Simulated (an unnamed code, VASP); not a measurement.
**Two plane-wave programs on Li2O**

INCAR

```
SYSTEM = Li2O
ALGO = Normal
EDIFF = 1E-6
ENCUT = 750
GGA = CA
GGA_COMPAT = .FALSE.
ISIF = 2
ISMEAR = 0
LASPH = .TRUE.
LCHARG = .TRUE.
LELF = .TRUE.
LREAL = .FALSE.
LVHAR = .TRUE.
LWAVE = .FALSE.
NBANDS = 13
NELM = 120
PREC = Accurate
SIGMA = 0.05
```

The input KPOINTS:

```
k-points
0
G
  10 10 10
  0 0 0
```

The input POSCAR:

```
Li2O
1.0
    0.0000000000      2.3029128018      2.3029128018
    2.3029128018      0.0000000000      2.3029128018
    2.3029128018      2.3029128018      0.0000000000
Li O
2 1
Direct
    0.2708301417      0.2291698583      0.2291698583
    0.7708301417      0.7291698583      0.7291698583
   -0.0180712774      0.0180712774      0.0180712774
```

Input for the unnamed code:

```yaml
crystal:
  lattice:
    - [0.0, 2.3029128018, 2.3029128018]
    - [2.3029128018, 0.0, 2.3029128018]
    - [2.3029128018, 2.3029128018, 0.0]
  atoms:
    - { symbol: Li, position: [0.2708301417, 0.2291698583, 0.2291698583] }
    - { symbol: Li, position: [0.7708301417, 0.7291698583, 0.7291698583] }
    - { symbol: O, position: [-0.0180712774, 0.0180712774, 0.0180712774] }
basis:
  ecutwfc: 520.0
kpoints:
  mp_grid: { grid: [10, 10, 10] }
hamiltonian:
  xc: lda
  pseudopotentials: { kind: paw }
scf:
  occupations: { method: gaussian, width: 0.05 }
output:
  forces: true
  stress: true
  eigenvalues: true
```

Change from the starting cell: mode 4 frozen in at -0.094 Å, equal normal strain along x, y and z +0.0250.

Alike in both runs: task single point; functional LDA; k mesh 10 × 10 × 10; occupations gaussian, width 0.05 eV; no spin polarisation.

```csv
,VASP,unnamed code
version,VASP 6.6.1,unnamed code
potentials or method,"VASP PAW LDA potentials, release 64 (Li_sv, O), cutoff 750 eV","scalar-relativistic, plane waves, PAW"
valence electrons in the cell,12,12
```

VASP gave:

- gap on the k mesh at the Fermi level (eV): 4.73
- least direct gap on the mesh (eV): 5.23
- pressure (GPa): -4.7
- traceless stress, the component that is largest in VASP (GPa): -0.78
- rms of the force components (eV/Å): 0.345

Problem. Estimate the unnamed code's values.

Solution. gap on the k mesh at the Fermi level (eV): 4.74; least direct gap on the mesh (eV): 5.22; pressure (GPa): -4.4; traceless stress, the component that is largest in VASP (GPa): -0.76; rms of the force components (eV/Å): 0.341.

LDA's correlation is that of Perdew and Zunger in VASP and of Perdew and Wang (1992) in the unnamed code. Atom by atom the forces differ by 0.004 eV/Å (rms over components).

Run times:

- unnamed code: 4.7 s of wall time on 1 thread of an Arm Neoverse N1, started by `dft run input.yaml --threads 1 --pin off --max-ram 2048MiB --backend cpu --events-out ev --progress --plain --runs-dir out`.

Each time is that of a single run on a shared host, so it is rough. A time includes anything else that the run computed. The unnamed code was a development build.
